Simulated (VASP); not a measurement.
## Cs7CrSn8I24 (a cell with a defect): single point with PBEsol

System: Cs7CrSn8I24 (a cell with a defect).

```xyz
40
Lattice="12.3145 0.0000 0.0000 0.0000 12.3145 0.0000 0.0000 0.0000 12.3145" Properties=species:S:1:pos:R:3 pbc="T T T"
Cs   12.3053    0.0050    0.2863
Cs   11.9797   12.3027    6.0904
Cs   12.0140    6.1386   12.0987
Cs   11.4343    6.1404    6.1148
Cs    6.9022    0.0073    0.0470
Cs    6.4891   12.3133    6.6857
Cs    6.6043    6.2280    0.0738
Cr    3.6141    6.1611    6.1580
Sn    3.1546    2.9972    2.9768
Sn    3.1546    3.0383    9.2602
Sn    3.1697    9.2788    3.0291
Sn    3.1451    9.3282    9.3086
Sn    9.2874    3.0843    3.0831
Sn    9.3191    3.0763    9.2256
Sn    9.3015    9.2312    3.0812
Sn    9.3212    9.2191    9.2192
I     2.6567    3.2419   12.2888
I     3.5766    3.4789    6.1410
I     2.6719    9.0255    0.0043
I     3.6283    8.8432    6.1642
I     9.6078    3.0264   12.3097
I     9.0440    2.9671    6.1618
I     9.6180    9.2768   12.3071
I     9.0334    9.3222    6.1602
I     0.0591    3.1841    3.4029
I     0.0732    3.3931    8.8935
I     0.0693    9.1220    3.4263
I     0.0807    8.9158    8.8875
I     6.1992    2.9459    2.6150
I     6.2049    2.7459    9.5943
I     6.2080    9.3694    2.6204
I     6.1983    9.5690    9.6272
I     2.9216   12.3100    3.3389
I     2.8275    0.0154    8.8178
I     3.3561    6.1518    3.4841
I     3.5777    6.1652    8.8431
I     9.4383   12.3129    3.0638
I     9.5917   12.3051    9.2805
I     9.2523    6.1591    2.9170
I     9.0783    6.1538    9.3302
```

```json
{"Program": "VASP 6.6.1", "Task": "single point", "Functional": "PBEsol", "Potentials or basis": "VASP PAW PBE potentials, release 64 (Cs_sv, Cr_pv, Sn_d, I)", "Cutoff": "520 eV", "k mesh": "1 × 1 × 1, shifted", "Occupations": "fermi-dirac, width 0.05 eV", "Spin": "collinear spin, ferromagnetic start", "Dipole correction": "no", "Charge": "1", "Further INCAR settings": "LREAL = Auto; ALGO = Normal; EDIFF = 1e-06; NBANDS = 208; ISYM = 0; NELECT = 354.0"}
```

| Item | Value |
| --- | --- |
| Largest force | 0.073 eV/Å |
| Net moment | 4.00 μB per cell |
| Site moments | Cs -0.00, +0.00 (each value once); Cr +3.64; Sn +0.01, +0.00 (each value once); I -0.00, -0.03, +0.00 (each value once) μB |
| Valence electrons inside the program's atomic spheres | Cs 6.55, 6.56 (each value once); Cr 10.52; Sn 12.03, 12.02, 12.04 (each value once); I 4.28, 4.29 (each value once) |

Forces in eV/Å, atoms in the order of the input:
```
Cs   0.001  0.000  0.004
Cs   0.003  0.002  0.006
Cs   0.005  0.003  0.003
Cs  -0.003  0.005  0.007
Cs   0.000  0.001  0.004
Cs  -0.001 -0.002 -0.016
Cs  -0.001 -0.007 -0.007
Cr  -0.001 -0.007 -0.009
Sn   0.013  0.029  0.038
Sn  -0.001 -0.022  0.027
Sn  -0.017  0.030 -0.020
Sn   0.008 -0.062 -0.038
Sn   0.006 -0.007 -0.007
Sn  -0.011  0.010  0.003
Sn  -0.004 -0.007  0.001
Sn  -0.006  0.009  0.011
I    0.003  0.002  0.002
I    0.007 -0.010 -0.006
I   -0.002  0.005  0.000
I   -0.004  0.009 -0.002
I    0.001 -0.003  0.008
I   -0.001  0.006 -0.016
I    0.002  0.002  0.010
I    0.002  0.001 -0.019
I    0.008  0.006 -0.003
I    0.005  0.000 -0.007
I    0.008 -0.002  0.002
I   -0.026  0.005 -0.004
I   -0.015  0.002  0.000
I    0.003  0.005  0.011
I   -0.008  0.002  0.005
I    0.027 -0.004  0.001
I    0.007 -0.013 -0.004
I    0.000 -0.012 -0.001
I   -0.001  0.008 -0.004
I   -0.005  0.024  0.014
I   -0.013  0.004  0.001
I    0.000  0.011 -0.002
I    0.004 -0.009  0.007
I    0.006 -0.016 -0.001
```

Levels at points of the mesh, in eV from the Fermi level:
Spin up:
```tsv
k point	band 176	band 177	band 178	band 179	band 180	band 181	band 182	band 183
(0.25, 0.25, 0.25)	-0.89	-0.85	-0.80	-0.60	0.58	1.37	1.44	1.64
```
Spin down:
```tsv
k point	band 173	band 174	band 175	band 176	band 177	band 178
(0.25, 0.25, 0.25)	-0.91	-0.88	-0.66	1.27	1.44	1.54
```

Run time: 6.5 min on 1 × NVIDIA H100 80GB with 1 thread of AMD EPYC 7R13 Processor (Zen 3), on a shared host, peak memory 3.5 GiB.

Caveat: the cell carries a net charge on a neutralising background, which shifts energy and pressure; the cell is charged against a uniform background, so pressure and absolute levels hang on convention; the PAW data sets were made with another functional, which shifts forces and pressure a little; spin-orbit coupling is left out, which moves the levels of the heavy elements.
